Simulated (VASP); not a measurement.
Set up this calculation in VASP 6.6.1, as the native input.

* Task: electric field gradients
* Functional: PBE
* Potentials or basis: VASP PAW PBE potentials, release 64 (Cd, S)
* Cutoff: 400 eV
* k mesh: 7 × 7 × 7
* Occupations: fermi-dirac, width 0.02 eV
* Spin: no spin polarisation
* Dipole correction: no
* Further INCAR settings: ALGO = Normal; EDIFF = 1e-08; NBANDS = 16

The structure of CdS lies in POSCAR:

```
CdS
1.0
    0.0000000000      2.8546648610      2.9429534649
    2.8546648610      0.0000000000      2.9429534649
    2.8546648610      2.8546648610      0.0000000000
Cd S
1 1
Direct
    0.0000000000      0.0000000000      0.0000000000
    0.7500000000      0.7500000000      0.7500000000
```

This cell differs from its parent crystal: equal xx and yy strain of -3 %.

The input as run:

INCAR

```
PREC = Accurate
ENCUT = 400
EDIFF = 1E-8
ISMEAR = -1
SIGMA = 0.02
LREAL = False
LASPH = True
NELM = 120
ALGO = Normal
ISIF = 2
LWAVE = False
LCHARG = False
GGA = PE
LEFG = True
NBANDS = 16
GGA_COMPAT = False
```

KPOINTS

```
regular mesh
0
Gamma
  7 7 7
```

Potentials or basis: VASP PAW PBE potentials, release 64 (Cd, S).

Command:

```console
$ cat potpaw_PBE.64/Cd/POTCAR potpaw_PBE.64/S/POTCAR > POTCAR
$ mpirun -np 1 vasp_std > vasp.out
```

It gave:

```yaml
Pressure: 5.2 GPa
Band_gap_on_the_k_mesh: 1.19 eV
Largest_electric_field_gradient_by_atom: Cd -9.9; S +6.1 V/Å²
```

Caveat: the cell differs from its parent crystal (equal xx and yy strain of -3 %); the cell stands under pressure; without QUAD_EFG the Cq values of the log hold for a quadrupole moment of 1 mb, not for the nuclei.

Wall time 19 s on 1 thread of Intel(R) Xeon(R) Platinum 8259CL CPU @ 2.50GHz (Skylake/Cascade Lake) (shared host), peak memory 0.16 GiB.
